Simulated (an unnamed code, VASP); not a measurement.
## Rb4NCl in VASP and in the unnamed code

```xyz
6
Lattice="6.7688 0.0000 0.0000 0.0000 6.7688 0.0000 0.0000 0.0000 6.7688" Properties=species:S:1:pos:R:3 pbc="T T T"
Rb    1.6922    1.6922    1.6922
Rb    5.0766    5.0766    1.6922
Rb    5.0766    1.6922    5.0766
Rb    1.6922    5.0766    5.0766
N     3.3844    3.3844    3.3844
Cl    0.0000    0.0000    0.0000
```

Alike in both runs: task single point; functional PBE; k mesh 4 × 4 × 4; occupations gaussian, width 0.1 eV; collinear spin.

|  | VASP | unnamed code |
| --- | --- | --- |
| version | VASP 6.6.1 | unnamed code |
| potentials or method | VASP PAW PBE potentials, release 64 (Rb_sv, N, Cl) | scalar-relativistic, plane waves, PAW |
| plane-wave cutoff (eV) | 520 | 420 |
| valence electrons in the cell | 48 | 48 |

```tsv
	VASP	unnamed code	unnamed code less VASP
gap on the k mesh at the Fermi level (eV)	none	none	-
pressure (GPa)	1.0	1.0	-0.02
net moment per atom (μB)	0.13	0.13	0.000
size of the moment on the site where the two differ most (μB)	0.76	1.10	+0.336
```

Site moments also hang on the region over which each program counts them. A gap of «none» marks a metal or a gap that the smearing closes. The functional is the same, so the differences come from potentials, cutoffs and numerics.

How long it took:

- unnamed code: 25 s of wall time on 1 thread of an Arm Neoverse V2, started by `dft run input.yaml --threads 1 --pin off --max-ram 2048MiB --backend cpu --events-out ev --progress --plain --runs-dir out`.

Each run was timed once on a shared host, so it is rough. A run may also have computed things that aren't shown. The unnamed code was a development build.
